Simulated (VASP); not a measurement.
Runs of VASP 6.6.1 on ZrO2. Symmetry: I4_1/amd, No. 141, tetragonal system. Conventional cell: a = 4.014 Å, b = 4.014 Å, c = 10.695 Å, α = 90.00°, β = 90.00°, γ = 90.00°. Within 2.7 Å of Zr (site symmetry -4m2) lie 6 O at 2.07 to 2.15 Å. Within 2.7 Å of O (site symmetry 2mm) lie 3 Zr at 2.07 to 2.15 Å and 2 O at 2.59 Å. 

```csv
level,potentials or basis,k mesh,smearing,gap on the mesh (eV),pressure (GPa),largest force (eV/Å)
PBEsol,"VASP PAW PBE potentials, release 64 (Zr_sv, O)",6 × 6 × 6,gaussian 0.01 eV,3.87,-2.0,0.04
PBEsol+D3(BJ),"VASP PAW PBE potentials, release 64 (Zr_sv, O)",6 × 6 × 6,gaussian 0.01 eV,3.87,-4.1,0.04
LDA,"VASP PAW LDA potentials, release 64 (Zr_sv, O)",6 × 6 × 6,gaussian 0.01 eV,(a),(b),0.12
PBEsol,"VASP PAW PBE potentials, release 64 (Zr_sv, O)",6 × 6 × 6,tetrahedron,3.87,-2.0,0.04
PBEsol,"VASP PAW PBE potentials, release 64 (Zr_sv, O)","6 × 6 × 6, shifted",gaussian 0.01 eV,4.14,-2.0,0.04
PBEsol,"VASP PAW PBE potentials, release 64 (Zr_sv, O)",3 × 3 × 3,gaussian 0.01 eV,3.91,-2.1,0.04
```

Alike in all rows: task single point; no spin polarisation; cell as given; cutoff (eV) 600.

Problem. Fill in the values left out.

Solution. (a) 3.82; (b) -5.8.

Caveats: some runs use coarse meshes; the PAW data sets were made with another functional, which shifts forces and pressure a little (at least some runs); the cell stands under tension (at least some runs); a shifted mesh leaves out Γ, where band edges can lie (at least some runs); an odd mesh through Γ misses points on the zone boundary, where band edges can lie (at least some runs).

A k mesh can miss the band edges, and the runs leave out spin-orbit coupling on Zr.

Wall times with 6 atoms in the input: LDA single point, 4.2 min; PBEsol+D3(BJ) single point, 4.5 min; PBEsol single point (4 runs), 78 s to 29 min each. They ran on one MPI rank of Intel Xeon 8259CL. Launch command: `mpirun -np 1 vasp_std > vasp.out`. Each time covers all that its run computed. The hosts were shared, so the times are rough.
